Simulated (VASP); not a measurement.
Write the native input for VASP 6.6.1 that does the following.

```yaml
Task: single point
Functional: PBE
Potentials_or_basis: VASP PAW PBE potentials, release 64 (Re, P, Au)
Cutoff: 600 eV
k_mesh: 3 × 3 × 3
Occupations: gaussian, width 0.2 eV
Spin: no spin polarisation
Dipole_correction: no
Further_INCAR_settings: ALGO = Normal; EDIFF = 1e-06; NBANDS = 40
```

The structure of ReP4Au3 lies in POSCAR:

```
ReP4Au3
1.0
    5.1331296766      0.0000000000      0.0000000000
    0.0000000000      5.1331296766      0.0000000000
    0.0000000000      0.0000000000      5.1331296766
Re P Au
1 4 3
Direct
    0.0000000000      0.0000000000      0.0000000000
    0.5000000000      0.0000000000      0.0000000000
    0.0000000000      0.5000000000      0.0000000000
    0.0000000000      0.0000000000      0.5000000000
    0.5000000000      0.5000000000      0.5000000000
    0.0000000000      0.5000000000      0.5000000000
    0.5000000000      0.0000000000      0.5000000000
    0.5000000000      0.5000000000      0.0000000000
```

The cell was generated, and may not be a known phase.

The input as run:

INCAR

```
SYSTEM = ReP4Au3
PREC = Accurate ; ENCUT = 600
EDIFF = 1E-6 ; ISMEAR = 0
SIGMA = 0.2 ; LREAL = .FALSE.
LASPH = .TRUE. ; NELM = 120
ALGO = Normal ; ISIF = 2
LWAVE = .FALSE. ; LCHARG = .FALSE.
GGA = PE ; NBANDS = 40
GGA_COMPAT = .FALSE.
```

KPOINTS

```
regular mesh
0
G
  3 3 3
  0 0 0
```

Potentials or basis: VASP PAW PBE potentials, release 64 (Re, P, Au).

Command:

```console
$ cat potpaw_PBE.64/Re/POTCAR potpaw_PBE.64/P/POTCAR potpaw_PBE.64/Au/POTCAR > POTCAR
$ mpirun -np 1 vasp_std > vasp.out
```

It gave:

```
Pressure               : 0.4 GPa
Band gap on the k mesh : zero (bands 30 and 31 overlap by 1.88 eV)
```

Caveat: the k points lie up to 0.41 Å⁻¹ apart, too coarse for converged energies and pressures of a metal; spin-orbit coupling is left out, which moves the levels of the heavy elements.

Run time: 45 s on 1 thread of Intel(R) Xeon(R) Processor (Emerald Rapids), on a shared host, peak memory 0.26 GiB.
